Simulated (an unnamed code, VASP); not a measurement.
# MnS in VASP and in the unnamed code

File POSCAR:

```
MnS
1.0
    0.0000000000      2.6045000000      2.6045000000
    2.6045000000      0.0000000000      2.6045000000
    2.6045000000      2.6045000000      0.0000000000
Mn S
1 1
Direct
    0.0000000000      0.0000000000      0.0000000000
    0.5000000000      0.5000000000      0.5000000000
```

File INCAR.step1:

```
ALGO = Normal
EDIFF = 1E-4
ENCUT = 520
GGA = PE
ISMEAR = -5
ISPIN = 2
LASPH = True
LCHARG = False
LDAU = True
LDAUJ = 0 0
LDAUL = 2 -1
LDAUTYPE = 2
LDAUU = 1 0
LMAXMIX = 4
LREAL = False
LWAVE = True
MAGMOM = 1 2
NBANDS = 20
NELM = 150
PREC = Accurate
SIGMA = 0.1
```

File INCAR.step2:

```
ALGO = Normal
BPARAM = 11.95
CPARAM = 0.0093
EDIFF = 1E-7
ENCUT = 520
ISIF = 2
ISMEAR = -5
ISPIN = 2
ISTART = 1
IVDW_NL = 2
LASPH = True
LCHARG = False
LDAU = True
LDAUJ = 0 0
LDAUL = 2 -1
LDAUPRINT = 1
LDAUTYPE = 2
LDAUU = 1 0
LMAXMIX = 4
LMIXTAU = True
LORBIT = 11
LREAL = False
LUSE_VDW = True
LWAVE = False
MAGMOM = 1 2
METAGGA = R2SCAN
NBANDS = 20
NELM = 150
PREC = Accurate
SIGMA = 0.1
```

File KPOINTS:

```
k-points
0
Gamma
  9 9 9
```

File input.yaml:

```yaml
crystal:
  lattice:
    - [0.0, 2.6045, 2.6045]
    - [2.6045, 0.0, 2.6045]
    - [2.6045, 2.6045, 0.0]
  atoms:
    - { symbol: Mn, position: [0.0, 0.0, 0.0], spin: 1.0 }
    - { symbol: S, position: [0.5, 0.5, 0.5], spin: 2.0 }
hamiltonian:
  xc: r2scan
  pseudopotentials: { kind: paw, core: large }
  dispersion: rvv10
  hubbard: { sites: [{ species: Mn, l: d, u_eff: 1.0 }] }
magnetization:
  spin_polarized: true
kpoints:
  mp_grid: { grid: [9, 9, 9] }
scf:
  occupations: { method: tetrahedron }
  initial_density: { chi_scale: 0.1 }
output:
  forces: true
  stress: true
```

Alike in both runs: task single point; functional r2SCAN; dispersion rVV10; k mesh 9 × 9 × 9; occupations tetrahedron; collinear spin; Hubbard terms Mn d U = 1.0 eV.

|  | VASP | unnamed code |
| --- | --- | --- |
| version | VASP 6.6.1 | unnamed code |
| potentials or method | VASP PAW PBE potentials, release 64 (Mn_pv, S) | unnamed-code PAW |
| plane-wave cutoff (eV) | 520 | 500 |
| valence electrons in the cell | 19 | 21 |

```csv
,VASP,unnamed code,unnamed code less VASP
gap on the k mesh at the Fermi level (eV),0.31,0.39,+0.081
least direct gap on the mesh (eV),2.34,2.38,+0.036
pressure (GPa),0.7,0.8,+0.07
net moment per atom (μB),2.50,2.50,0.000
size of the moment on the site where the two differ most (μB),4.55,4.49,-0.058
```

VASP's potentials were made for PBE, not for r2SCAN. Site moments also hang on the region over which each program counts them. The programs project onto different local orbitals, so the same U acts differently, and such runs can settle in different states. VASP's potentials hold 19 valence electrons a cell and the unnamed code's 21, so a difference there can come from the potentials and not from the codes.

Noted on the unnamed code's run: the magnetic or orbital state may not be the lowest; odd divisions of the mesh miss points on the zone boundary, where band edges often lie, so the gap on the mesh can be too wide.

Cost of the runs:

- unnamed code: 12 s of wall time on 1 thread of an AMD EPYC 9R14 (Zen 4), started by `dft run input.yaml --threads 1 --pin off --max-ram 2560MiB --backend cpu --events-out ev --progress --plain --runs-dir out`.

Each time is that of a single run on a shared host, so it is rough. A run may also have computed things that aren't shown. The unnamed code was a development build. These times show the scale of the cost.
